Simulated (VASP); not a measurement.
# Nb in VASP: single point with LDA

Aim: the single point of Nb with LDA.

Everything below comes from runs of VASP 6.6.1. Logs are shortened: lines on timing, memory, paths and dates and some standing lists are left out, and cuts for length are marked.

## (1) The cell of the first run

The cell holds a slab with vacuum, 4 atoms: a = 2.812 Å, b = 2.812 Å, c = 28.450 Å, α = 90.00°, β = 90.00°, γ = 109.47°.

## (2) Single point, LDA

Contents of INCAR:

```
SYSTEM = Nb
PREC     = Accurate       ! precision mode
ENCUT    = 400            ! plane-wave cutoff, eV
EDIFF    = 1E-6           ! SCF threshold, eV
ISMEAR   = 1              ! smearing method
SIGMA    = 0.1            ! smearing width, eV
LREAL    = .False.        ! projectors in reciprocal space
LASPH    = .True.         ! aspherical terms in the spheres
NELM     = 120            ! most SCF steps
ALGO     = Normal         ! electronic algorithm
ISIF     = 2              ! what is computed and relaxed
LWAVE    = .False.        ! write WAVECAR
LCHARG   = .True.         ! write CHGCAR
LDIPOL   = .True.       
IDIPOL   = 3            
DIPOL    = 0.5 0.5 0.329
LELF     = .True.         ! ELF
LVHAR    = .True.       
LVACPOTAV= .True.       
NBANDS   = 34             ! bands
GGA_COMPAT= .False.      
NELMDL   = -8
```

Contents of KPOINTS:

```
regular mesh
0
Gamma
  12 12 1
  0 0 0
```

Contents of POSCAR:

```
Nb
1.0
    2.8124803095     -0.0000000079      0.0000000000
   -0.9374934439      2.6516318624      0.0000000000
    0.0000000000      0.0000000000     28.4500055224
Nb
4
Direct
    0.0000000000      0.0000000000      0.2108962684
    0.5000000000      0.5000000000      0.2882502510
    0.0000000000      0.0000000000      0.3695208488
    0.5000000000      0.5000000000      0.4477754474
```

Potentials or basis: VASP PAW LDA potentials, release 64 (Nb_sv).

On the command line:

```sh
> cat potpaw_LDA.64/Nb_sv/POTCAR > POTCAR
> mpirun -np 1 vasp_std > vasp.out
```

OUTCAR:

```text
SYSTEM = Nb
   PREC = Accurate
   ENCUT = 400
   EDIFF = 1E-6
   ISMEAR = 1
   LREAL = .False.
   LASPH = .True.
   NELM = 120
   ISIF = 2
   NELMDL = -8

 ion  position               nearest neighbor table
   1  0.000  0.000  0.211-   2 2.73   2 2.73
   2  0.500  0.500  0.288-   1 2.73   1 2.73   3 2.83   3 2.83
   3  0.000  0.000  0.370-   4 2.76   4 2.76   2 2.83   2 2.83
   4  0.500  0.500  0.448-   3 2.76   3 2.76

  LATTYP: Found a base centered orthorhombic cell.
 ALAT       =     3.2475725147
 B/A-ratio  =     1.4142135708
 C/A-ratio  =     8.7603911518

  Lattice vectors:

 A1 = (   2.8124803095,  -0.0000000079,   0.0000000000)
 A2 = (  -0.9374934439,   2.6516318624,   0.0000000000)
 A3 = (   0.0000000000,   0.0000000000,  28.4500055224)

Analysis of symmetry for initial positions (statically):
=====================================================================
 Subroutine PRICEL returns:
 Original cell was already a primitive cell.

 Routine SETGRP: Setting up the symmetry group for a
 base centered orthorhombic supercell.

 Subroutine GETGRP returns: Found  4 space group operations
 (whereof  4 operations were pure point group operations)
 out of a pool of  8 trial point group operations.

The static configuration has the point symmetry C_2v.

Analysis of symmetry for dynamics (positions and initial velocities):
=====================================================================
 Subroutine PRICEL returns:
 Original cell was already a primitive cell.

 Routine SETGRP: Setting up the symmetry group for a
 base centered orthorhombic supercell.

 Subroutine GETGRP returns: Found  4 space group operations
 (whereof  4 operations were pure point group operations)
 out of a pool of  8 trial point group operations.

The dynamic configuration has the point symmetry C_2v.

 Subroutine INISYM returns: Found  4 space group operations
 (whereof  4 operations are pure point group operations),
 and found     1 'primitive' translations

----------------------------------------------------------------------------------------

                                     Primitive cell

  volume of cell :     212.1705

  direct lattice vectors                    reciprocal lattice vectors
     2.812480310 -0.000000008  0.000000000     0.355558045  0.125708754  0.000000000
    -0.937493444  2.651631862  0.000000000     0.000000001  0.377126258  0.000000000
     0.000000000  0.000000000 28.450005522     0.000000000  0.000000000  0.035149378

  length of vectors
     2.812480310  2.812480309 28.450005522     0.377126258  0.377126258  0.035149378

  position of ions in fractional coordinates (direct lattice)
     0.000000000  0.000000000  0.210896268
     0.500000000  0.500000000  0.288250251
     0.000000000  0.000000000  0.369520849
     0.500000000  0.500000000  0.447775447

  ion indices of the primitive-cell ions
   primitive index   ion index
                 1           1
                 2           2
                 3           3
                 4           4

----------------------------------------------------------------------------------------

 KPOINTS: regular mesh

Automatic generation of k-mesh.
 Grid dimensions read from file:
 generate k-points for:   12   12    1

 Generating k-lattice:

  Cartesian coordinates                     Fractional coordinates (reciprocal lattice)
     0.029629837  0.010475729  0.000000000     0.083333333 -0.000000000  0.000000000
     0.000000000  0.031427188  0.000000000     0.000000000  0.083333333  0.000000000
     0.000000000  0.000000000  0.035149378     0.000000000  0.000000000  1.000000000

  Length of vectors
     0.031427188  0.031427188  0.035149378

  Shift w.r.t. Gamma in fractional coordinates (k-lattice)
     0.000000000  0.000000000  0.000000000

 Subroutine IBZKPT returns following result:
 ===========================================

 Found     43 irreducible k-points:

 Following reciprocal coordinates:
            Coordinates               Weight
  0.000000  0.000000  0.000000      1.000000
  0.083333 -0.000000  0.000000      4.000000
  0.166667  0.000000  0.000000      4.000000
  0.250000 -0.000000  0.000000      4.000000
  0.333333 -0.000000  0.000000      4.000000
  0.416667  0.000000  0.000000      4.000000
[... 16 lines left out ...]
  0.500000  0.166667  0.000000      4.000000
 -0.416667  0.166667  0.000000      4.000000
 [... further k-points ...]
   k-points           NKPTS =     43   k-points in BZ     NKDIM =     43   number of bands    NBANDS=     34
   number of dos      NEDOS =    301   number of ions     NIONS =      4
   total plane-waves  NPLWV =  62208
   dimension x,y,z NGX =    18 NGY =   18 NGZ =  192
   dimension x,y,z NGXF=    36 NGYF=   36 NGZF=  384
   ions per type =               4
   NGX,Y,Z   is equivalent  to a cutoff of  10.64, 10.64, 11.22 a.u.
   NGXF,Y,Z  is equivalent  to a cutoff of  21.28, 21.28, 22.44 a.u.
 SYSTEM =  Nb
   PREC   = accura    normal or accurate (medium, high low for compatibility)
   ISTART =      0    job   : 0-new  1-cont  2-samecut
   ICHARG =      2    charge: 1-file 2-atom 10-const
   ISPIN  =      1    spin polarized calculation?
   LNONCOLLINEAR =      F non collinear calculations
   LSORBIT =      F    spin-orbit coupling
   LASPH  =      T    aspherical Exc in radial PAW
   ENCUT  =  400.0 eV  29.40 Ry    5.42 a.u.   4.59  4.59 46.39*2*pi/ulx,y,z
   NELM   =    120;   NELMIN=  2; NELMDL= -8     # of ELM steps
   EDIFF  = 0.1E-05   stopping-criterion for ELM
   LREAL  =      F    real-space projection
   EDIFFG = 0.1E-04   stopping-criterion for IOM
   NSW    =      0    number of steps for IOM
   IBRION =     -1    ionic relax: 0-MD 1-quasi-New 2-CG
   NFREE  =      0    steps in history (QN), initial steepest desc. (CG)
   ISIF   =      2    stress and relaxation
   ISYM   =      2    0-nonsym 1-usesym 2-fastsym
   POTIM  = 0.5000    time-step for ionic-motion
   TEBEG  =    0.0;   TEEND  =   0.0 temperature during run
   PSTRESS=    0.0 pullay stress
   NELECT =      52.0000    total number of electrons
   NUPDOWN=      -1.0000    fix difference up-down
   EMIN   =  10.00;   EMAX   =-10.00  energy-range for DOS
   EFERMI =   0.00;   METHOD = LEGACY
   ISMEAR =     1;   SIGMA  =   0.10  broadening in eV -4-tet -1-fermi 0-gaus
   EFERMI_NEDOS =   21; number of points for ismear=-14 and -15
   IALGO  =     38    algorithm
   IMIX   =      4    mixing-type and parameters
     AMIX     =   0.40;   BMIX     =  1.00
     AMIX_MAG =   1.60;   BMIX_MAG =  1.00
  volume/ion in A,a.u.               =      53.04       357.95
  Fermi-wavevector in a.u.,A,eV,Ry     =   1.024505  1.936034 14.280829  1.049611
  Thomas-Fermi vector in A             =   2.158296
   LORBIT       =      0    0 simple, 1 ext, 2 COOP (PROOUT), +10 PAW based schemes
   GGA     = CA    functional components
   LHFCALC =     F    Hartree Fock is set to
   AEXX    =    0.0000 exact exchange contribution
   IVDW    =     0    specifies the selected vdW correction
   LEPSILON=     F    determine dielectric tensor
   LRPA    =     F    only Hartree local field effects (RPA)
 non-spin polarized calculation
 Methfessel and Paxton  Order N= 1 SIGMA  =   0.10
  energy-cutoff  :      400.00
  volume of cell :      212.17
 maximum number of plane-waves:      3907
   NGX =  9   NGY =  9   NGZ = 93

 dipolmoment           0.000000      0.000000     -0.000295 electrons x Angstroem

 number of electron      51.9999996 magnetization

 dipolmoment           0.000000      0.000000      0.000681 electrons x Angstroem

 Free energy of the ion-electron system (eV)
  ---------------------------------------------------
  ext. energy  EPLUGINS =         0.00000000
  ---------------------------------------------------
  free energy    TOTEN  =       -42.80946050 eV

  energy without entropy =      -42.80799512  energy(sigma->0) =      -42.80897204

 E-fermi :   0.7046     XC(G=0):  -4.9820

 val. band max:        0.6963744745   @ k =   0.0833  -0.0000   0.0000
 cond. band min:       0.7146636906   @ k =  -0.3333   0.1667   0.0000
 fundamental gap:      0.0182892161
 Fermi energy:         0.7045690276

 k-point     1 :       0.0000    0.0000    0.0000
  band No.  band energies     occupation
      1     -53.5443      2.00000
      2     -53.5332      2.00000
      3     -53.2299      2.00000
      4     -53.0933      2.00000
      5     -30.3275      2.00000
      6     -30.0630      2.00000
[... 26 lines left out ...]
     33       3.6696      0.00000
     34       3.8135      0.00000

 k-point     2 :       0.0833   -0.0000    0.0000
  band No.  band energies     occupation
      1     -53.5320      2.00000
      2     -53.5218      2.00000
      3     -53.2195      2.00000
      4     -53.0869      2.00000
      5     -30.3010      2.00000
      6     -30.0571      2.00000
[... 26 lines left out ...]
     33       3.4905      0.00000
     34       3.7656      0.00000

 k-point     3 :       0.1667    0.0000    0.0000
  band No.  band energies     occupation
      1     -53.4984      2.00000
      2     -53.4901      2.00000
      3     -53.1907      2.00000
      4     -53.0698      2.00000
      5     -30.2284      2.00000
      6     -30.0491      2.00000
[... 26 lines left out ...]
     33       3.3692      0.00000
     34       3.5180      0.00000
[... 704 lines left out ...]
 k-point    23 :       0.5000    0.1667    0.0000
  band No.  band energies     occupation
      1     -53.3376      2.00000
      2     -53.3307      2.00000
      3     -53.0315      2.00000
      4     -52.9806      2.00000
      5     -30.3182      2.00000
      6     -30.2940      2.00000
[... 26 lines left out ...]
     33       4.1910      0.00000
     34       4.4893      0.00000

 k-point    24 :      -0.4167    0.1667    0.0000
  band No.  band energies     occupation
      1     -53.3583      2.00000
      2     -53.3520      2.00000
      3     -53.0558      2.00000
      4     -52.9751      2.00000
      5     -30.2301      2.00000
      6     -30.1898      2.00000
[... 26 lines left out ...]
     33       3.9126      0.00000
     34       4.3969      0.00000

 [... further k-points ...]

------------------------ aborting loop because EDIFF is reached ----------------------------------------

  FORCE on cell =-STRESS in cart. coord.  units (eV):
  Direction    XX          YY          ZZ          XY          YZ          ZX
  --------------------------------------------------------------------------------------
  -------------------------------------------------------------------------------------
  Total       -3.9013959     -3.3143078     -0.3646320      0.8302679      0.0000000      0.0000000
  in kB      -29.4608672    -25.0275506     -2.7534700      6.2696564      0.0000000      0.0000000
  external PRESSURE =     -19.0806293 kB  Pullay stress =       0.0000000 kB

 VOLUME and BASIS-vectors are now :
 -----------------------------------------------------------------------------
  energy-cutoff  :      400.00
  volume of cell :      212.17
      direct lattice vectors                 reciprocal lattice vectors
     2.812480310 -0.000000008  0.000000000     0.355558045  0.125708754  0.000000000
    -0.937493444  2.651631862  0.000000000     0.000000001  0.377126258  0.000000000
     0.000000000  0.000000000 28.450005522     0.000000000  0.000000000  0.035149378

 POSITION                                       TOTAL-FORCE (eV/Angst)
 -----------------------------------------------------------------------------------
      0.00000      0.00000      6.00000         0.000000      0.000000     -0.053336
      0.93749      1.32582      8.20072         0.000000      0.000000     -0.008113
      0.00000      0.00000     10.51287         0.000000      0.000000      0.166365
      0.93749      1.32582     12.73921         0.000000      0.000000     -0.104916
 -----------------------------------------------------------------------------------
    total drift:                                0.000000      0.000000      0.000580

  FREE ENERGIE OF THE ION-ELECTRON SYSTEM (eV)
  ---------------------------------------------------
  free  energy   TOTEN  =       -42.8094605005 eV

  energy  without entropy=      -42.8079951182  energy(sigma->0) =      -42.80897204

 vacuum level on the upper side and lower side of the slab         5.477         5.461
```

Run time: 8.2 min. Hardware: 1 thread of Intel Xeon 8481C, shared host; peak memory 0.29 GiB.

Results:

| Quantity | Value |
| --- | --- |
| Free energy | -42.8095 eV |
| Largest force | 0.166 eV/Å |
| Band gap on the k mesh | zero (bands 26 and 27 overlap by 2.34 eV) |

Forces on the atoms (eV/Å):
```
Nb   0.000  0.000 -0.053
Nb   0.000  0.000 -0.008
Nb   0.000  0.000  0.166
Nb   0.000  0.000 -0.105
```
